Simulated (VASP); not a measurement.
Write the native input for VASP 6.6.1 that does the following.

```
Task                   : single point
Functional             : PBEsol
Potentials or basis    : VASP PAW PBE potentials, release 64 (Cs_sv)
Cutoff                 : 500 eV
k mesh                 : 12 × 12 × 12
Occupations            : gaussian, width 0.05 eV
Spin                   : no spin polarisation
Dipole correction      : no
Further INCAR settings : ALGO = Normal; EDIFF = 1e-06; NBANDS = 10
```

The structure of Cs lies in POSCAR:

```
Cs
1.0
    0.0000000000      3.5920396318      3.5920396318
    3.5920396318      0.0000000000      3.5920396318
    3.5920396318      3.5920396318      0.0000000000
Cs
1
Direct
    0.0000000000      0.0000000000      0.0000000000
```

This isn't the form of Cs at room conditions, which is bcc.

One way to write it, as run:

INCAR

```
SYSTEM = Cs
PREC = Accurate
ENCUT = 500
EDIFF = 1E-6
ISMEAR = 0
SIGMA = 0.05
LREAL = .False.
LASPH = .True.
NELM = 120
ALGO = Normal
ISIF = 2
LWAVE = .False.
LCHARG = .True.
GGA = PS
LELF = .True.
LVHAR = .True.
NBANDS = 10
GGA_COMPAT = .False.
```

KPOINTS

```
Automatic mesh
0
Gamma
  12 12 12
  0 0 0
```

Potentials or basis: VASP PAW PBE potentials, release 64 (Cs_sv).

The run is started by

```console
$ cat potpaw_PBE.64/Cs_sv/POTCAR > POTCAR
$ mpirun -np 1 vasp_std > vasp.out
```

It gave:

```yaml
Pressure: 0.4 GPa
Band_gap_on_the_k_mesh: zero (an odd number of electrons rules out a gap without spin polarisation)
```

Caveat: the PAW data sets were made with another functional, which shifts forces and pressure a little; spin-orbit coupling is left out, which moves the levels of the heavy elements.

It took 81 s on 1 thread of AMD EPYC 7R13, on a shared host, peak memory 0.26 GiB.
